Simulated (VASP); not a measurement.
# Hf2Br (P-3m1) in VASP: single point with PBE

Aim: the single point of Hf2Br with PBE.

Everything below comes from runs of VASP 6.6.1. Logs are shortened: lines on timing, memory, paths and dates and some standing lists are left out, and cuts for length are marked.

## (1) The cell of the first run

Symmetry: P-3m1, No. 164, trigonal system. The conventional cell has a = 3.358 Å, b = 3.358 Å, c = 15.834 Å, α = 90.00°, β = 90.00°, γ = 120.00°. Within 3.6 Å of Hf (site symmetry 3m) lie 3 Br at 2.75 Å and 9 Hf at 3.07 to 3.36 Å. Hf (site symmetry 3m) has 12 Hf at 3.07 to 3.36 Å within 4.0 Å. Br (site symmetry 3m) has 3 Hf at 2.75 Å and 6 Br at 3.36 Å within 3.6 Å.

## (2) Single point, PBE, non-collinear spin, zero start, spin-orbit coupling

File POSCAR:

```
Hf2Br
1.0
    3.3580171238      0.0000000000      0.0000000000
   -1.6790085619      2.9081281356      0.0000000000
    0.0000000000      0.0000000000     15.8335093166
Hf Br
4 2
Direct
    0.0000000000      0.0000000000      0.2343299749
    0.3333333333      0.6666666667      0.0838380776
    0.0000000000      0.0000000000      0.7656700251
    0.6666666667      0.3333333333      0.9161619224
    0.6666666667      0.3333333333      0.3578611580
    0.3333333333      0.6666666667      0.6421388420
```

File INCAR.step1:

```
SYSTEM = Hf2Br
ALGO     = Normal         ! electronic algorithm
EDIFF    = 1E-7           ! SCF threshold, eV
ENCUT    = 520            ! plane-wave cutoff, eV
GGA      = PE             ! functional
GGA_COMPAT= .FALSE.      
ISIF     = 2              ! what is computed and relaxed
ISMEAR   = 0              ! smearing method
KPAR     = 4            
LASPH    = .TRUE.         ! aspherical terms in the spheres
LCHARG   = .TRUE.         ! write CHGCAR
LMAXMIX  = 4              ! l up to which the mixer works
LORBMOM  = .TRUE.       
LREAL    = .FALSE.        ! projectors in reciprocal space
LSORBIT  = .TRUE.         ! spin-orbit coupling
LWAVE    = .FALSE.        ! write WAVECAR
MAGMOM   = 0 0 0 0 0 0 0 0 0 0 0 0 0 0 0 0 0 0 ! initial moments
NBANDS   = 70             ! bands
NELM     = 150            ! most SCF steps
PREC     = Accurate       ! precision mode
SIGMA    = 0.1            ! smearing width, eV
```

File KPOINTS.step1:

```
k-points
0
G
  12 12 2
  0 0 0
```

File INCAR.step2:

```
SYSTEM = Hf2Br
ALGO     = Normal         ! electronic algorithm
EDIFF    = 1E-7           ! SCF threshold, eV
ENCUT    = 520            ! plane-wave cutoff, eV
GGA      = PE             ! functional
GGA_COMPAT= .FALSE.      
ICHARG   = 11             ! starting density
ISIF     = 2              ! what is computed and relaxed
ISMEAR   = -5             ! smearing method
KPAR     = 4            
LASPH    = .TRUE.         ! aspherical terms in the spheres
LCHARG   = .FALSE.        ! write CHGCAR
LMAXMIX  = 4              ! l up to which the mixer works
LORBIT   = 10             ! projections on sites
LORBMOM  = .TRUE.       
LREAL    = .FALSE.        ! projectors in reciprocal space
LSORBIT  = .TRUE.         ! spin-orbit coupling
LWAVE    = .FALSE.        ! write WAVECAR
MAGMOM   = 0 0 0 0 0 0 0 0 0 0 0 0 0 0 0 0 0 0 ! initial moments
NBANDS   = 70             ! bands
NEDOS    = 1001           ! points of the DOS
NELM     = 150            ! most SCF steps
PREC     = Accurate       ! precision mode
SIGMA    = 0.1            ! smearing width, eV
```

File KPOINTS.step2:

```
k-points
0
G
  18 18 3
  0 0 0
```

Potentials or basis: VASP PAW PBE potentials, release 64 (Hf_pv, Br).

On the command line:

```
> cat potpaw_PBE.64/Hf_pv/POTCAR potpaw_PBE.64/Br/POTCAR > POTCAR
> cp INCAR.step1 INCAR
> cp KPOINTS.step1 KPOINTS
> mpirun -np 4 vasp_ncl > vasp.out
> cp INCAR.step2 INCAR
> cp KPOINTS.step2 KPOINTS
> mpirun -np 4 vasp_ncl > vasp.out
```

OUTCAR:

```text
SYSTEM = Hf2Br
   EDIFF = 1E-7
   ENCUT = 520
   GGA = PE
   ICHARG = 11
   ISIF = 2
   ISMEAR = -5
   LASPH = .TRUE.
   LORBIT = 10
   LREAL = .FALSE.
   LSORBIT = .TRUE.
   NELM = 150
   PREC = Accurate

 ion  position               nearest neighbor table
   1  0.000  0.000  0.234-   5 2.75   5 2.75   5 2.75   2 3.07   2 3.07   2 3.07
   2  0.333  0.667  0.084-   1 3.07   1 3.07   1 3.07   4 3.29   4 3.29   4 3.29
   3  0.000  0.000  0.766-   6 2.75   6 2.75   6 2.75   4 3.07   4 3.07   4 3.07
   4  0.667  0.333  0.916-   3 3.07   3 3.07   3 3.07   2 3.29   2 3.29   2 3.29
   5  0.667  0.333  0.358-   1 2.75   1 2.75   1 2.75
   6  0.333  0.667  0.642-   3 2.75   3 2.75   3 2.75

  LATTYP: Found a hexagonal cell.
 ALAT       =     3.3580171238
 C/A-ratio  =     4.7151365621

  Lattice vectors:

 A1 = (   3.3580171238,   0.0000000000,   0.0000000000)
 A2 = (  -1.6790085619,   2.9081281356,   0.0000000000)
 A3 = (   0.0000000000,   0.0000000000,  15.8335093166)

Analysis of symmetry for initial positions (statically):
=====================================================================
 Subroutine PRICEL returns:
 Original cell was already a primitive cell.

 Routine SETGRP: Setting up the symmetry group for a
 hexagonal supercell.

 Subroutine GETGRP returns: Found 12 space group operations
 (whereof 12 operations were pure point group operations)
 out of a pool of 24 trial point group operations.

The static configuration has the point symmetry D_3d.

Analysis of symmetry for dynamics (positions and initial velocities):
=====================================================================
 Subroutine PRICEL returns:
 Original cell was already a primitive cell.

 Routine SETGRP: Setting up the symmetry group for a
 hexagonal supercell.

 Subroutine GETGRP returns: Found 12 space group operations
 (whereof 12 operations were pure point group operations)
 out of a pool of 24 trial point group operations.

The dynamic configuration has the point symmetry D_3d.

Analysis of structural, dynamic, and magnetic symmetry:
=====================================================================
 Subroutine PRICEL returns:
 Original cell was already a primitive cell.

 Routine SETGRP: Setting up the symmetry group for a
 hexagonal supercell.

 Subroutine GETGRP returns: Found 12 space group operations
 (whereof 12 operations were pure point group operations)
 out of a pool of 24 trial point group operations.

The overall configuration has the point symmetry D_3d.

 Subroutine INISYM returns: Found 12 space group operations
 (whereof 12 operations are pure point group operations),
 and found     1 'primitive' translations

----------------------------------------------------------------------------------------

                                     Primitive cell

  volume of cell :     154.6228

  direct lattice vectors                    reciprocal lattice vectors
     3.358017124  0.000000000  0.000000000     0.297794789  0.171931901  0.000000000
    -1.679008562  2.908128136  0.000000000     0.000000000  0.343863803  0.000000000
     0.000000000  0.000000000 15.833509317     0.000000000  0.000000000  0.063157193

  length of vectors
     3.358017124  3.358017124 15.833509317     0.343863803  0.343863803  0.063157193

  position of ions in fractional coordinates (direct lattice)
     0.000000000  0.000000000  0.234329975
     0.333333333  0.666666667  0.083838078
     0.000000000  0.000000000  0.765670025
     0.666666667  0.333333333  0.916161922
     0.666666667  0.333333333  0.357861158
     0.333333333  0.666666667  0.642138842

  ion indices of the primitive-cell ions
   primitive index   ion index
                 1           1
                 2           2
                 3           3
                 4           4
                 5           5
                 6           6

----------------------------------------------------------------------------------------

 KPOINTS: k-points

[... 130 lines left out ...]
      6     -31.2851      1.00000
[... 1645 lines left out ...]
     65       6.6504      0.00000
     66       6.6504      0.00000

 [... further k-points ...]

 [bands above 66 left out]

------------------------ aborting loop because EDIFF is reached ----------------------------------------

  FORCE on cell =-STRESS in cart. coord.  units (eV):
  Direction    XX          YY          ZZ          XY          YZ          ZX
  --------------------------------------------------------------------------------------
  -------------------------------------------------------------------------------------
  Total       -0.4563085     -0.4563085     -0.4626909      0.0000000      0.0000000      0.0000000
  in kB       -4.7281966     -4.7281966     -4.7943303      0.0000000      0.0000000      0.0000000
  external PRESSURE =      -4.7502412 kB  Pullay stress =       0.0000000 kB

 VOLUME and BASIS-vectors are now :
 -----------------------------------------------------------------------------
  energy-cutoff  :      520.00
  volume of cell :      154.62
      direct lattice vectors                 reciprocal lattice vectors
     3.358017124  0.000000000  0.000000000     0.297794789  0.171931901  0.000000000
    -1.679008562  2.908128136  0.000000000     0.000000000  0.343863803  0.000000000
     0.000000000  0.000000000 15.833509317     0.000000000  0.000000000  0.063157193

 POSITION                                       TOTAL-FORCE (eV/Angst)
 -----------------------------------------------------------------------------------
      0.00000      0.00000      3.71027         0.000000     -0.000000      0.009334
     -0.00000      1.93875      1.32745        -0.000000     -0.000000      0.016941
      0.00000      0.00000     12.12324         0.000000      0.000000     -0.009334
      1.67901      0.96938     14.50606        -0.000000      0.000000     -0.016941
      1.67901      0.96938      5.66620         0.000000     -0.000000     -0.049710
     -0.00000      1.93875     10.16731        -0.000000      0.000000      0.049710
 -----------------------------------------------------------------------------------
    total drift:                               -0.000000     -0.000000      0.000000

  FREE ENERGIE OF THE ION-ELECTRON SYSTEM (eV)
  ---------------------------------------------------
  free  energy   TOTEN  =       -49.0278964300 eV

  energy  without entropy=      -49.0278964300  energy(sigma->0) =      -49.02789643

 orbital moment (x)

 # of ion     p       d       tot
 ----------------------------------------
  1        -0.000  -0.000  -0.000
  2        -0.000  -0.000  -0.000
  3        -0.000  -0.000  -0.000
  4        -0.000  -0.000  -0.000
  5        -0.000   0.000  -0.000
  6        -0.000   0.000  -0.000
 ----------------------------------------
           -0.000  -0.000  -0.000

 orbital moment (y)

 # of ion     p       d       tot
 ----------------------------------------
  1        -0.000   0.000  -0.000
  2        -0.000   0.000   0.000
  3        -0.000   0.000  -0.000
  4        -0.000   0.000   0.000
  5         0.000  -0.000   0.000
  6        -0.000  -0.000  -0.000
 ----------------------------------------
           -0.000   0.000  -0.000

 orbital moment (z)

 # of ion     p       d       tot
 ----------------------------------------
  1         0.000   0.000   0.000
  2         0.000   0.000   0.000
  3         0.000   0.000   0.000
  4         0.000   0.000   0.000
  5         0.000  -0.000  -0.000
  6         0.000  -0.000  -0.000
 ----------------------------------------
            0.000   0.000   0.000

 Spin-Orbit-Coupling matrix elements

 Ion:    1  E_soc:     -1.3359162
 l=   1
     0.0000000    -0.2136333    -0.2139998
    -0.2136333     0.0000000    -0.2136333
    -0.2139998    -0.2136333     0.0000000
 l=   2
     0.0000000    -0.0016352     0.0000000    -0.0016352    -0.0090401
    -0.0016352     0.0000000    -0.0049258    -0.0012591    -0.0016352
     0.0000000    -0.0049258     0.0000000    -0.0049258     0.0000000
    -0.0016352    -0.0012591    -0.0049258     0.0000000    -0.0016352
    -0.0090401    -0.0016352     0.0000000    -0.0016352     0.0000000
 l=   3
     0.0000000     0.0000000     0.0000000     0.0000000     0.0000000     0.0000000     0.0000000
     0.0000000     0.0000000     0.0000000     0.0000000     0.0000000     0.0000000     0.0000000
     0.0000000     0.0000000     0.0000000     0.0000000     0.0000000     0.0000000     0.0000000
     0.0000000     0.0000000     0.0000000     0.0000000     0.0000000     0.0000000     0.0000000
[... 89 lines left out ...]
 l=   2
     0.0000000     0.0000029     0.0000000     0.0000029     0.0000006
     0.0000029     0.0000000     0.0000035     0.0000068     0.0000029
     0.0000000     0.0000035     0.0000000     0.0000035     0.0000000
     0.0000029     0.0000068     0.0000035     0.0000000     0.0000029
     0.0000006     0.0000029     0.0000000     0.0000029     0.0000000
 l=   3
     0.0000000     0.0000000     0.0000000     0.0000000     0.0000000     0.0000000     0.0000000
     0.0000000     0.0000000     0.0000000     0.0000000     0.0000000     0.0000000     0.0000000
     0.0000000     0.0000000     0.0000000     0.0000000     0.0000000     0.0000000     0.0000000
     0.0000000     0.0000000     0.0000000     0.0000000     0.0000000     0.0000000     0.0000000
     0.0000000     0.0000000     0.0000000     0.0000000     0.0000000     0.0000000     0.0000000
     0.0000000     0.0000000     0.0000000     0.0000000     0.0000000     0.0000000     0.0000000
     0.0000000     0.0000000     0.0000000     0.0000000     0.0000000     0.0000000     0.0000000

 total charge

# of ion       s       p       d       tot
------------------------------------------
    1        0.341   6.446   1.519   8.306
    2        0.371   6.420   1.446   8.238
    3        0.341   6.446   1.519   8.306
    4        0.371   6.420   1.446   8.238
    5        1.618   3.268   0.037   4.923
    6        1.618   3.268   0.037   4.923
--------------------------------------------------
tot          4.659  32.269   6.003  42.932

 magnetization (x)

# of ion       s       p       d       tot
------------------------------------------
    1        0.000   0.000   0.000   0.000
    2       -0.000  -0.000  -0.000  -0.000
    3        0.000   0.000   0.000   0.000
    4       -0.000   0.000  -0.000  -0.000
    5       -0.000   0.000  -0.000   0.000
    6       -0.000  -0.000   0.000  -0.000
--------------------------------------------------
tot         -0.000   0.000  -0.000  -0.000

 magnetization (y)

# of ion       s       p       d       tot
------------------------------------------
    1        0.000   0.000   0.000   0.000
    2        0.000  -0.000   0.000   0.000
    3        0.000   0.000   0.000   0.000
    4        0.000  -0.000   0.000   0.000
    5        0.000   0.000   0.000   0.000
    6        0.000   0.000   0.000   0.000
--------------------------------------------------
tot          0.000  -0.000   0.000   0.000

 magnetization (z)

# of ion       s       p       d       tot
------------------------------------------
    1        0.000   0.000   0.000   0.000
    2        0.000   0.000   0.000   0.000
    3        0.000   0.000   0.000   0.000
    4        0.000   0.000   0.000   0.000
    5        0.000   0.000   0.000   0.000
    6        0.000   0.000   0.000   0.000
--------------------------------------------------
tot          0.000   0.000   0.000   0.000
```

Run time: 23 min. Hardware: 4 MPI ranks of AMD EPYC 7R13 (Zen 3), shared host; peak memory 1.6 GiB.

Results:

```yaml
Net_moment: 0.00 μB per cell
Valence_electrons_inside_the_program's_atomic_spheres: Hf 8.31, 8.24 (each value once); Br 4.92
```

Moments on the atoms (μB; x, y, z):
```
Hf  0.00 0.00 0.00
Hf  0.00 0.00 0.00
Hf  0.00 0.00 0.00
Hf  0.00 0.00 0.00
Br  0.00 0.00 0.00
Br  0.00 0.00 0.00
```

Caveat: this functional lacks dispersion, which binds layers or chains, so the pressure and a relaxed spacing across them are unreliable.
